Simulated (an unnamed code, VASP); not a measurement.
# Mg2B3 in VASP and in the unnamed code

```
Mg B
1.0
     4.03889    0.00000    0.00000
     0.00000    4.03889    0.00000
     0.00000    0.00000    4.03889
Mg B
2 3
Cartesian
  2.0194 2.0194 2.0194
  0.0000 0.0000 0.0000
  0.0000 2.0194 2.0194
  2.0194 0.0000 2.0194
  2.0194 2.0194 0.0000
```

Alike in both runs: task relaxation of cell and atoms; functional PBE; k mesh 4 × 4 × 4; occupations gaussian, width 0.1 eV; no spin polarisation.

```csv
,VASP,unnamed code
version,VASP 6.6.1,unnamed code
potentials or method,"VASP PAW PBE potentials, release 64 (Mg, B)","scalar-relativistic, plane waves, PAW"
plane-wave cutoff (eV),600,420
valence electrons in the cell,13,29
```

```tsv
	VASP	unnamed code	unnamed code less VASP
gap on the k mesh at the Fermi level, each at its own relaxed structure (eV)	none	none	-
relaxed volume (Å³/atom)	16.04	15.85	-0.193
relaxed length of the cell vector where the two differ most in proportion (Å)	4.313	4.295	-0.0174
```

A gap of «none» marks a metal or a gap that the smearing closes. VASP's potentials hold 13 valence electrons a cell and the unnamed code's 29, so a difference there can come from the potentials and not from the codes.

The k mesh is coarse, so the values compare programs but aren't converged. Noted on VASP's run: the volume moved by over 15 %.

Cost of the runs:

|  | VASP | unnamed code |
| --- | --- | --- |
| wall time | not given | 4.1 s |
| run on | 1 core | 1 thread |
| processor | Intel Xeon 8259CL | Arm Neoverse V2 |
| launch command | `mpirun -np 1 vasp_std > vasp.out` | `dft run input.yaml --threads 1 --pin off --max-ram 2560MiB --backend cpu --events-out ev --progress --plain --runs-dir out` |

Each time is that of a single run on a shared host, so it is rough. The unnamed code's time covers its whole relaxation, of 5 steps. The unnamed code was a development build. These times show the scale of the cost.
